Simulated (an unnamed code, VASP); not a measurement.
**CrAu2 in VASP and in the unnamed code**

```xyz
6
Lattice="2.9947 0.0000 0.0000 -1.4974 2.5935 0.0000 0.0000 0.0000 13.5649" Properties=species:S:1:pos:R:3 pbc="T T T"
Cr    1.4974    0.8645   10.1737
Cr    0.0000    1.7290    3.3912
Au    0.0000    1.7290   12.3374
Au    1.4974    0.8645    5.5550
Au    0.0000    1.7290    8.0099
Au    1.4974    0.8645    1.2275
```

Change from the starting cell: species swapped into the MoSe2 type (P6_3/mmc, No. 194).

Alike in both runs: functional PBE; k mesh 6 × 6 × 2; occupations gaussian, width 0.1 eV; collinear spin.

The unnamed code relaxed the structure, and its values are those at the end. VASP's run is a single point on that final structure, the one shown.

|  | VASP | unnamed code |
| --- | --- | --- |
| version | VASP 6.6.1 | unnamed code |
| potentials or method | VASP PAW PBE potentials, release 64 (Cr_pv, Au) | scalar-relativistic, plane waves, PAW |
| plane-wave cutoff (eV) | 500 | 420 |
| valence electrons in the cell | 68 | 104 |

The unnamed code gave:

- gap on the k mesh at the Fermi level (eV): none
- pressure (GPa): 0.0
- rms of the force components (eV/Å): 0.001
- net moment per atom (μB): 1.30
- size of the moment on the site where the two differ most (μB): 3.46

Task: Which values does VASP return?

Result: gap on the k mesh at the Fermi level (eV): none; pressure (GPa): -0.1; rms of the force components (eV/Å): 0.003; net moment per atom (μB): 1.30; size of the moment on the site where the two differ most (μB): 3.50.

Site moments also hang on the region over which each program counts them. A gap of «none» marks a metal or a gap that the smearing closes. VASP's potentials hold 68 valence electrons a cell and the unnamed code's 104, so a difference there can come from the potentials and not from the codes.

The k mesh is coarse, so the values compare programs but aren't converged. Neither program's run includes spin-orbit coupling.

Run times:

- unnamed code: 100 s of wall time on 1 thread of an Arm Neoverse V2, started by `dft run input.yaml --threads 1 --pin off --max-ram 2560MiB --backend cpu --events-out ev --progress --plain --runs-dir out`.

Each time is that of a single run on a shared host, so it is rough. The unnamed code's time covers its whole relaxation, of 10 steps. The unnamed code was a development build. These times show the scale of the cost.
